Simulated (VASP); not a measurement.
# HoSiI4 (R3m) in VASP: notebook

The runs below take HoSiI4 through single point, with PBE.

Program: VASP 6.6.1. These are calculated values, not measurements. Logs are shortened: lines on timing, memory, paths and dates and some standing lists are left out, and cuts for length are marked.

## Step 1: The cell of the first run

It takes space group R3m (No. 160, trigonal). The conventional cell has a = 9.408 Å, b = 9.408 Å, c = 10.050 Å, α = 90.00°, β = 90.00°, γ = 120.00°. Within 3.6 Å of Ho (site symmetry 3m) lie 1 Si at 2.75 Å and 6 I at 2.99 to 3.39 Å. Si (site symmetry 3m) has 4 I at 2.43 to 3.12 Å and 1 Ho at 2.75 Å within 3.2 Å. Within 3.9 Å of I (site symmetry m) lie 2 Ho at 2.99 to 3.39 Å and 1 Si at 3.12 Å. Within 3.2 Å of I (site symmetry 3m) lie 1 Si at 2.43 Å.

The cell was built from a structure type or drawn by symmetry, and may not be a known phase.

## Step 2: Single point, PBE

Contents of INCAR:

```
SYSTEM = HoSiI4
ALGO = Normal ; EDIFF = 1E-6
ENCUT = 500 ; GGA = PE
GGA_COMPAT = .FALSE. ; ISIF = 2
ISMEAR = 0 ; LASPH = .TRUE.
LCHARG = .FALSE. ; LMAXMIX = 6
LREAL = .FALSE. ; LWAVE = .FALSE.
NBANDS = 30 ; NELM = 200
PREC = Accurate ; SIGMA = 0.2
```

Contents of KPOINTS:

```
k-points
0
G
  3 3 3
  0 0 0
```

Contents of POSCAR:

```
HoSiI4
1.0
    4.7041236965      2.7159270810      3.3501179966
   -4.7041236965      2.7159270810      3.3501179966
    0.0000000000     -5.4318541664      3.3501179931
Ho Si I
1 1 4
Direct
    0.3315613706      0.3315613706      0.3315613706
    0.0577108928      0.0577108928      0.0577108928
    0.3420231960      0.8016583760      0.3420231960
    0.3420231960      0.3420231960      0.8016583760
    0.8016583760      0.3420231960      0.3420231960
    0.8155261786      0.8155261786      0.8155261786
```

Potentials or basis: VASP PAW PBE potentials, release 64 (Ho_3, Si, I), 4f in core.

Command:

```
cat potpaw_PBE.64/Ho_3/POTCAR potpaw_PBE.64/Si/POTCAR potpaw_PBE.64/I/POTCAR > POTCAR
mpirun -np 1 vasp_std > vasp.out
```

OUTCAR:

```text
SYSTEM = HoSiI4
   EDIFF = 1E-6
   ENCUT = 500
   GGA = PE
   ISIF = 2
   ISMEAR = 0
   LASPH = .TRUE.
   LREAL = .FALSE.
   NELM = 200
   PREC = Accurate

 ion  position               nearest neighbor table
   1  0.332  0.332  0.332-   2 2.75   3 2.99   5 2.99   4 2.99   3 3.39   5 3.39   4 3.39
   2  0.058  0.058  0.058-   6 2.43   1 2.75   4 3.12   5 3.12   3 3.12
   3  0.342  0.802  0.342-   1 2.99   2 3.12   1 3.39
   4  0.342  0.342  0.802-   1 2.99   2 3.12   1 3.39
   5  0.802  0.342  0.342-   1 2.99   2 3.12   1 3.39
   6  0.816  0.816  0.816-   2 2.43

  LATTYP: Found a trigonal (rhomboedric) cell.
 ALAT       =     6.3818751361
 COS(alpha) =    -0.0866529325

  Lattice vectors:

 A1 = (   4.7041236965,   2.7159270810,   3.3501179966)
 A2 = (  -4.7041236965,   2.7159270810,   3.3501179966)
 A3 = (   0.0000000000,  -5.4318541664,   3.3501179931)

Analysis of symmetry for initial positions (statically):
=====================================================================
 Subroutine PRICEL returns:
 Original cell was already a primitive cell.

 Routine SETGRP: Setting up the symmetry group for a
 trigonal (rhombohedral) supercell.

 Subroutine GETGRP returns: Found  6 space group operations
 (whereof  6 operations were pure point group operations)
 out of a pool of 12 trial point group operations.

The static configuration has the point symmetry C_3v.

Analysis of symmetry for dynamics (positions and initial velocities):
=====================================================================
 Subroutine PRICEL returns:
 Original cell was already a primitive cell.

 Routine SETGRP: Setting up the symmetry group for a
 trigonal (rhombohedral) supercell.

 Subroutine GETGRP returns: Found  6 space group operations
 (whereof  6 operations were pure point group operations)
 out of a pool of 12 trial point group operations.

The dynamic configuration has the point symmetry C_3v.

 Subroutine INISYM returns: Found  6 space group operations
 (whereof  6 operations are pure point group operations),
 and found     1 'primitive' translations

----------------------------------------------------------------------------------------

                                     Primitive cell
[... 79 lines left out ...]
   NELM   =    200;   NELMIN=  2; NELMDL= -5     # of ELM steps
   EDIFF  = 0.1E-05   stopping-criterion for ELM
   LREAL  =      F    real-space projection
   EDIFFG = 0.1E-04   stopping-criterion for IOM
   NSW    =      0    number of steps for IOM
   IBRION =     -1    ionic relax: 0-MD 1-quasi-New 2-CG
   NFREE  =      0    steps in history (QN), initial steepest desc. (CG)
   ISIF   =      2    stress and relaxation
   ISYM   =      2    0-nonsym 1-usesym 2-fastsym
   POTIM  = 0.5000    time-step for ionic-motion
   TEBEG  =    0.0;   TEEND  =   0.0 temperature during run
   PSTRESS=    0.0 pullay stress
   NELECT =      41.0000    total number of electrons
   NUPDOWN=      -1.0000    fix difference up-down
   EMIN   =  10.00;   EMAX   =-10.00  energy-range for DOS
   EFERMI =   0.00;   METHOD = LEGACY
   ISMEAR =     0;   SIGMA  =   0.20  broadening in eV -4-tet -1-fermi 0-gaus
   EFERMI_NEDOS =   21; number of points for ismear=-14 and -15
   IALGO  =     38    algorithm
   IMIX   =      4    mixing-type and parameters
     AMIX     =   0.40;   BMIX     =  1.00
     AMIX_MAG =   1.60;   BMIX_MAG =  1.00
  volume/ion in A,a.u.               =      42.80       288.84
  Fermi-wavevector in a.u.,A,eV,Ry     =   0.888110  1.678284 10.731449  0.788739
  Thomas-Fermi vector in A             =   2.009497
   LORBIT       =      0    0 simple, 1 ext, 2 COOP (PROOUT), +10 PAW based schemes
   GGA     = PE    functional components
   LHFCALC =     F    Hartree Fock is set to
   AEXX    =    0.0000 exact exchange contribution
   IVDW    =     0    specifies the selected vdW correction
   LEPSILON=     F    determine dielectric tensor
   LRPA    =     F    only Hartree local field effects (RPA)
 non-spin polarized calculation
 Gauss-broadening in eV      SIGMA  =   0.20
  energy-cutoff  :      500.00
  volume of cell :      256.81
 maximum number of plane-waves:      6531
 NGX is ok and might be reduce to    48
   NGX = 23   NGY = 23   NGZ = 23

 number of electron      40.9999998 magnetization

 Free energy of the ion-electron system (eV)
  ---------------------------------------------------
  ext. energy  EPLUGINS =         0.00000000
  ---------------------------------------------------
  free energy    TOTEN  =       -18.90804708 eV

  energy without entropy =      -18.82598839  energy(sigma->0) =      -18.86701773

 E-fermi :   3.3792     XC(G=0):  -7.6728

 val. band max:        3.3748190228   @ k =   0.3333   0.3333  -0.0000
 cond. band min:       3.4896727279   @ k =   0.3333   0.0000  -0.0000
 fundamental gap:      0.1148537051
 Fermi energy:         3.3791687728

 k-point     1 :       0.0000    0.0000    0.0000
  band No.  band energies     occupation
      1     -22.4162      2.00000
      2     -22.4162      2.00000
      3     -22.3152      2.00000
      4     -10.8384      2.00000
      5     -10.3026      2.00000
      6     -10.0704      2.00000
[... 187 lines left out ...]
     29       7.4739      0.00000
     30       7.9845      0.00000

------------------------ aborting loop because EDIFF is reached ----------------------------------------

  FORCE on cell =-STRESS in cart. coord.  units (eV):
  Direction    XX          YY          ZZ          XY          YZ          ZX
  --------------------------------------------------------------------------------------
  -------------------------------------------------------------------------------------
  Total       -0.3105941     -0.3105941     -0.2074990      0.0000000     -0.0000000      0.0000000
  in kB       -1.9377406     -1.9377406     -1.2945486      0.0000000     -0.0000000      0.0000000
  external PRESSURE =      -1.7233433 kB  Pullay stress =       0.0000000 kB

 VOLUME and BASIS-vectors are now :
 -----------------------------------------------------------------------------
  energy-cutoff  :      500.00
  volume of cell :      256.81
      direct lattice vectors                 reciprocal lattice vectors
     4.704123696  2.715927081  3.350117997     0.106289722  0.061366400  0.099498983
    -4.704123696  2.715927081  3.350117997    -0.106289722  0.061366400  0.099498983
     0.000000000 -5.431854166  3.350117993     0.000000000 -0.122732799  0.099498983

 POSITION                                       TOTAL-FORCE (eV/Angst)
 -----------------------------------------------------------------------------------
      0.00000     -0.00000      3.33231         0.000000     -0.000000      0.066489
      0.00000     -0.00000      0.58001         0.000000     -0.000000      0.002584
     -2.16218      1.24834      4.97729         0.027116     -0.015656     -0.035974
      0.00000     -2.49667      4.97729         0.000000      0.031311     -0.035974
      2.16218      1.24834      4.97729        -0.027116     -0.015656     -0.035974
      0.00000     -0.00000      8.19633         0.000000     -0.000000      0.038849
 -----------------------------------------------------------------------------------
    total drift:                               -0.000000      0.000000      0.000002

  FREE ENERGIE OF THE ION-ELECTRON SYSTEM (eV)
  ---------------------------------------------------
  free  energy   TOTEN  =       -18.9080470776 eV

  energy  without entropy=      -18.8259883896  energy(sigma->0) =      -18.86701773
```

OSZICAR:

```text
N       E                     dE             d eps       ncg     rms          rms(c)
DAV:   1     0.289295138365E+03    0.28930E+03   -0.14251E+04   368   0.105E+03
DAV:   2     0.142859748493E+02   -0.27501E+03   -0.26413E+03   578   0.315E+02
DAV:   3    -0.178698854040E+02   -0.32156E+02   -0.31690E+02   560   0.868E+01
DAV:   4    -0.190658800082E+02   -0.11960E+01   -0.11915E+01   460   0.158E+01
DAV:   5    -0.191472328030E+02   -0.81353E-01   -0.81321E-01   604   0.578E+00    0.191E+01
DAV:   6    -0.189360985288E+02    0.21113E+00   -0.26926E-01   634   0.318E+00    0.117E+01
DAV:   7    -0.189118340930E+02    0.24264E-01   -0.33403E-01   556   0.307E+00    0.732E-01
DAV:   8    -0.189076302360E+02    0.42039E-02   -0.47667E-02   538   0.119E+00    0.689E-01
DAV:   9    -0.189078307208E+02   -0.20048E-03   -0.32391E-03   440   0.260E-01    0.480E-01
DAV:  10    -0.189079548352E+02   -0.12411E-03   -0.58569E-04   576   0.147E-01    0.232E-01
DAV:  11    -0.189080260998E+02   -0.71265E-04   -0.43262E-04   568   0.103E-01    0.541E-02
DAV:  12    -0.189080353593E+02   -0.92595E-05   -0.64257E-05   462   0.371E-02    0.330E-02
DAV:  13    -0.189080464507E+02   -0.11091E-04   -0.16718E-05   482   0.232E-02    0.234E-02
DAV:  14    -0.189080475254E+02   -0.10747E-05   -0.38586E-06   440   0.117E-02    0.143E-02
DAV:  15    -0.189080470776E+02    0.44782E-06   -0.99212E-07   282   0.557E-03
   1 F= -.18908047E+02 E0= -.18867018E+02  d E =-.820587E-01
```

stdout:

```text
POSCAR found type information on POSCAR HoSiI
 POSCAR found :  3 types and       6 ions
 scaLAPACK will be used
 LDA part: xc-table for (Slater+PW92), standard interpolation
 POSCAR, INCAR and KPOINTS ok, starting setup
 FFT: planning ... GRIDC
 FFT: planning ... GRID_SOFT
 FFT: planning ... GRID
 WAVECAR not read
 entering main loop
```

Run time: 39 s. Hardware: 1 thread of Intel Xeon 6975P-C (Granite Rapids), shared host; peak memory 0.33 GiB.

What came out:

```yaml
Free_energy: -18.9080 eV
Pressure: -0.2 GPa
Largest_force: 0.066 eV/Å
Band_gap_on_the_k_mesh: zero (an odd number of electrons rules out a gap without spin polarisation)
```

Forces on the atoms (eV/Å):
```
Ho   0.000  0.000  0.066
Si   0.000  0.000  0.003
I    0.027 -0.016 -0.036
I    0.000  0.031 -0.036
I   -0.027 -0.016 -0.036
I    0.000  0.000  0.039
```

Caveat: spin-orbit coupling is left out, which moves the levels of the heavy elements; the 4f electrons are frozen in the core, so they carry no moment and show no levels; an odd number of electrons without spin polarisation forces a metal; a magnetic or distorted state may lie lower; the run has no spin polarisation.

## Step 3: Single point, PBE

Contents of INCAR:

```
PREC = Accurate
ENCUT = 500
EDIFF = 1E-6
ISMEAR = 0
SIGMA = 0.1
LREAL = F
LASPH = T
NELM = 200
ALGO = Normal
ISIF = 2
LWAVE = F
LCHARG = T
GGA = PE
LELF = T
LVHAR = T
NBANDS = 30
GGA_COMPAT = F
LMAXMIX = 6
```

Contents of KPOINTS:

```
regular mesh
0
Gamma
  3 3 3
```

Changes to POSCAR since step 2:

```diff
@@ -2,5 +2,5 @@
 1.0
-    4.7041236965      2.7159270810      3.3501179966
-   -4.7041236965      2.7159270810      3.3501179966
-    0.0000000000     -5.4318541664      3.3501179931
+    4.7041236965      2.7159270825      3.3501179954
+   -4.7041236965      2.7159270825      3.3501179954
+    0.0000000000     -5.4318541650      3.3501179954
 Ho Si I
```

Potentials or basis: VASP PAW PBE potentials, release 64 (Ho_3, Si, I), 4f in core.

Command:

```
cat potpaw_PBE.64/Ho_3/POTCAR potpaw_PBE.64/Si/POTCAR potpaw_PBE.64/I/POTCAR > POTCAR
mpirun -np 1 vasp_std > vasp.out
```

OUTCAR:

```text
PREC = Accurate
   ENCUT = 500
   EDIFF = 1E-6
   ISMEAR = 0
   LREAL = F
   LASPH = T
   NELM = 200
   ISIF = 2
   GGA = PE

 ion  position               nearest neighbor table
   1  0.332  0.332  0.332-   2 2.75   3 2.99   5 2.99   4 2.99   3 3.39   5 3.39   4 3.39
   2  0.058  0.058  0.058-   6 2.43   1 2.75   5 3.12   3 3.12   4 3.12
   3  0.342  0.802  0.342-   1 2.99   2 3.12   1 3.39
   4  0.342  0.342  0.802-   1 2.99   2 3.12   1 3.39
   5  0.802  0.342  0.342-   1 2.99   2 3.12   1 3.39
   6  0.816  0.816  0.816-   2 2.43

  LATTYP: Found a trigonal (rhomboedric) cell.
 ALAT       =     6.3818751361
 COS(alpha) =    -0.0866529325

  Lattice vectors:

 A1 = (   4.7041236965,   2.7159270825,   3.3501179954)
 A2 = (  -4.7041236965,   2.7159270825,   3.3501179954)
 A3 = (   0.0000000000,  -5.4318541650,   3.3501179954)

Analysis of symmetry for initial positions (statically):
=====================================================================
 Subroutine PRICEL returns:
 Original cell was already a primitive cell.

[... 160 lines left out ...]

 val. band max:        3.3731006590   @ k =   0.3333   0.3333   0.0000
 cond. band min:       3.4880508670   @ k =   0.3333   0.0000   0.0000
 fundamental gap:      0.1149502080
 Fermi energy:         3.4094969068

 k-point     1 :       0.0000    0.0000    0.0000
  band No.  band energies     occupation
      1     -22.4141      2.00000
      2     -22.4141      2.00000
      3     -22.3159      2.00000
      4     -10.8380      2.00000
      5     -10.3032      2.00000
      6     -10.0719      2.00000
[... 187 lines left out ...]
     29       7.4737      0.00000
     30       7.9843      0.00000

------------------------ aborting loop because EDIFF is reached ----------------------------------------

  FORCE on cell =-STRESS in cart. coord.  units (eV):
  Direction    XX          YY          ZZ          XY          YZ          ZX
  --------------------------------------------------------------------------------------
  -------------------------------------------------------------------------------------
  Total       -0.3673965     -0.3673965     -0.1664098      0.0000000      0.0000000      0.0000000
  in kB       -2.2921203     -2.2921203     -1.0382007      0.0000000      0.0000000      0.0000000
  external PRESSURE =      -1.8741471 kB  Pullay stress =       0.0000000 kB

 VOLUME and BASIS-vectors are now :
 -----------------------------------------------------------------------------
  energy-cutoff  :      500.00
  volume of cell :      256.81
      direct lattice vectors                 reciprocal lattice vectors
     4.704123696  2.715927082  3.350117995     0.106289722  0.061366400  0.099498983
    -4.704123696  2.715927082  3.350117995    -0.106289722  0.061366400  0.099498983
     0.000000000 -5.431854165  3.350117995     0.000000000 -0.122732799  0.099498983

 POSITION                                       TOTAL-FORCE (eV/Angst)
 -----------------------------------------------------------------------------------
      0.00000      0.00000      3.33231        -0.000000      0.000000      0.075335
      0.00000      0.00000      0.58001        -0.000000     -0.000000      0.008894
     -2.16218      1.24834      4.97729         0.022182     -0.012807     -0.032697
      0.00000     -2.49667      4.97729        -0.000000      0.025613     -0.032697
      2.16218      1.24834      4.97729        -0.022182     -0.012807     -0.032697
      0.00000      0.00000      8.19633        -0.000000     -0.000000      0.013864
 -----------------------------------------------------------------------------------
    total drift:                                0.000000      0.000000     -0.000135

  FREE ENERGIE OF THE ION-ELECTRON SYSTEM (eV)
  ---------------------------------------------------
  free  energy   TOTEN  =       -18.8749933742 eV

  energy  without entropy=      -18.8513322436  energy(sigma->0) =      -18.86316281
```

OSZICAR:

```text
N       E                     dE             d eps       ncg     rms          rms(c)
DAV:   1     0.289307496079E+03    0.28931E+03   -0.14251E+04   368   0.105E+03
DAV:   2     0.143011953408E+02   -0.27501E+03   -0.26411E+03   578   0.315E+02
DAV:   3    -0.178363583889E+02   -0.32138E+02   -0.31682E+02   560   0.868E+01
DAV:   4    -0.190306413129E+02   -0.11943E+01   -0.11902E+01   460   0.158E+01
DAV:   5    -0.191119366648E+02   -0.81295E-01   -0.81267E-01   604   0.578E+00    0.191E+01
DAV:   6    -0.189028322117E+02    0.20910E+00   -0.26618E-01   634   0.316E+00    0.117E+01
DAV:   7    -0.188787654008E+02    0.24067E-01   -0.33172E-01   556   0.306E+00    0.728E-01
DAV:   8    -0.188745712419E+02    0.41942E-02   -0.47409E-02   538   0.119E+00    0.684E-01
DAV:   9    -0.188747753173E+02   -0.20408E-03   -0.32026E-03   432   0.258E-01    0.477E-01
DAV:  10    -0.188749009588E+02   -0.12564E-03   -0.58802E-04   584   0.147E-01    0.233E-01
DAV:  11    -0.188749726999E+02   -0.71741E-04   -0.42185E-04   560   0.101E-01    0.544E-02
DAV:  12    -0.188749818974E+02   -0.91974E-05   -0.65147E-05   454   0.375E-02    0.330E-02
DAV:  13    -0.188749926013E+02   -0.10704E-04   -0.16629E-05   490   0.226E-02    0.232E-02
DAV:  14    -0.188749938544E+02   -0.12532E-05   -0.41167E-06   410   0.119E-02    0.148E-02
DAV:  15    -0.188749933742E+02    0.48025E-06   -0.94441E-07   282   0.565E-03
   1 F= -.18874993E+02 E0= -.18863163E+02  d E =-.236611E-01
```

stdout:

```text
POSCAR found type information on POSCAR HoSiI
 POSCAR found :  3 types and       6 ions
 scaLAPACK will be used
 LDA part: xc-table for (Slater+PW92), standard interpolation
 POSCAR, INCAR and KPOINTS ok, starting setup
 FFT: planning ... GRIDC
 FFT: planning ... GRID_SOFT
 FFT: planning ... GRID
 WAVECAR not read
 entering main loop
```

It took 44 s on 1 thread of Intel Xeon 6975P-C (Granite Rapids), shared host; peak memory 0.33 GiB.

Results:

```yaml
Free_energy: -18.8750 eV
Pressure: -0.2 GPa
Largest_force: 0.075 eV/Å
Band_gap_on_the_k_mesh: zero (an odd number of electrons rules out a gap without spin polarisation)
```

Forces in eV/Å, atoms in the order of the input:
```
Ho   0.000  0.000  0.075
Si   0.000  0.000  0.009
I    0.022 -0.013 -0.033
I    0.000  0.026 -0.033
I   -0.022 -0.013 -0.033
I    0.000  0.000  0.014
```

Caveat: spin-orbit coupling is left out, which moves the levels of the heavy elements; the 4f electrons are frozen in the core, so they carry no moment and show no levels; an odd number of electrons without spin polarisation forces a metal; a magnetic or distorted state may lie lower; the run has no spin polarisation.
